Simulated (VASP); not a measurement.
# Ga: elastic constants with PBE

The system is Ga.

```
CELL_PARAMETERS angstrom
-1.38440 1.38440 2.31122
1.38440 -1.38440 2.31122
1.38440 1.38440 -2.31122
ATOMIC_POSITIONS crystal
Ga 0.00000 0.00000 0.00000
```

- Program: VASP 6.6.1
- Task: elastic constants
- Functional: PBE
- Potentials or basis: VASP PAW PBE potentials, release 64 (Ga_d)
- Cutoff: 600 eV
- k mesh: 10 × 10 × 10
- Occupations: fermi-dirac, width 0.05 eV
- Spin: no spin polarisation
- Dipole correction: no
- Ions in elastic constants: relaxed
- Further INCAR settings: ALGO = Normal; EDIFF = 1e-08; IBRION = 6; POTIM = 0.015; NSW = 1; ISIF = 3

```
Voigt bulk modulus : 69 GPa
```

Elastic tensor in Voigt notation (GPa, in the Cartesian axes of the cell as first typed):
```
108  79  36   0   0   0
 79 108  36   0   0   0
 36  36 102   0   0   0
  0   0   0 -35   0   0
  0   0   0   0 -35   0
  0   0   0   0   0  -9
```

Clamped-ion elastic tensor (GPa):
```
108  79  36   0   0   0
 79 108  36   0   0   0
 36  36 102   0   0   0
  0   0   0 -35   0   0
  0   0   0   0 -35   0
  0   0   0   0   0  -9
```

Run time: 3.1 min on 1 thread of Intel(R) Xeon(R) Platinum 8488C (Sapphire Rapids), on a shared host, peak memory 0.24 GiB.

Note on the elastic constants: the pressures along x, y and z are 5.3, 5.3 and 1.4 GPa, from the first "in kB" line of OUTCAR. VASP's IBRION = 6 tables leave the pressure out of the nine constants of the upper-left block (C11, C12, …, C33). This is a convention, and it matters only for a stressed cell: the moduli and the test of stability need the slopes of stress against strain, which include it. So each of those nine had the mean of the pressures along its two axes added, and the others, such as C44, are unchanged. For a stress that isn't hydrostatic this is approximate, and the constants may still be off by about 3.9 GPa. That makes C11 108 GPa in place of 102, and the Voigt bulk modulus 69 GPa in place of 65.

Caveat: the cell is under stress, which shifts elastic constants; the elastic tensor has a negative eigenvalue, so either the cell is unstable as it stands or the mesh is too thin.
